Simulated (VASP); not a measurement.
Here is a VASP 6.6.1 calculation.

File INCAR:

```
SYSTEM = CdMo
  PREC = Accurate
  ENCUT = 520
  EDIFF = 1E-7
  ISMEAR = 0
  SIGMA = 0.1
  LREAL = .False.
  LASPH = .True.
  NELM = 80
  ALGO = Fast
  ISIF = 2
  LWAVE = .False.
  LCHARG = .False.
  GGA = PE
  NBANDS = 20
```

Contents of KPOINTS:

```
regular mesh
0
Gamma
  20 20 12
  0 0 0
```

The input POSCAR:

```
CdMo
1.0
    2.7609402714      0.0000000000      0.0000000000
    0.0000000000      2.7609402714      0.0000000000
    0.0000000000      0.0000000000      4.6341579913
Cd Mo
1 1
Direct
    0.5000000000      0.5000000000      0.5000000000
    0.0000000000      0.0000000000      0.0000000000
```

Potentials or basis: VASP PAW PBE potentials, release 64 (Cd, Mo_sv).

The run is started by

```bash
$ cat potpaw_PBE.64/Cd/POTCAR potpaw_PBE.64/Mo_sv/POTCAR > POTCAR
$ mpirun -np 1 vasp_std > vasp.out
```

Problem. Predict the pressure.

Solution. 0.8 GPa.

Problem. Predict the band gap on the k mesh.

Solution. Zero (bands 13 and 14 overlap by 1.07 eV).

The PBE single point behind this (2 atoms in its input) took 8.9 min of wall time on one MPI rank of virtual AMD Turin. The host was shared, so the time is rough.
